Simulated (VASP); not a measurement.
A run of VASP 6.6.1:

File INCAR:

```
SYSTEM = C
PREC = Accurate ; ENCUT = 520
EDIFF = 1E-6 ; ISMEAR = 0
SIGMA = 0.03 ; LREAL = .FALSE.
LASPH = .TRUE. ; NELM = 100
ALGO = Normal ; ISIF = 2
LWAVE = .FALSE. ; LCHARG = .FALSE.
GGA = PS ; IVDW = 12
NBANDS = 11
```

Contents of KPOINTS:

```
regular mesh
0
G
  18 18 18
  0 0 0
```

The input POSCAR:

```
C
1.0
    0.0000000000      2.2011234363      3.4386281736
    1.2716603288      0.0000000000      3.4386281736
    1.2716603288      2.2011234363      0.0000000000
C
2
Direct
    0.1667066167      0.8332933833      0.1667066167
    0.8332933833      0.1667066167      0.8332933833
```

Potentials or basis: VASP PAW PBE potentials, release 64 (C).

Launch:

```console
$ cat potpaw_PBE.64/C/POTCAR > POTCAR
$ mpirun -np 1 vasp_std > vasp.out
```

Hardware: 1 thread of Intel(R) Xeon(R) Platinum 8488C (Sapphire Rapids), on a shared host.

Problem. Estimate the wall time of this run.

Solution. Run time: 2.3 min on 1 thread of Intel(R) Xeon(R) Platinum 8488C (Sapphire Rapids), on a shared host, peak memory 0.26 GiB. Counts: scf iterations 11, k points 865.
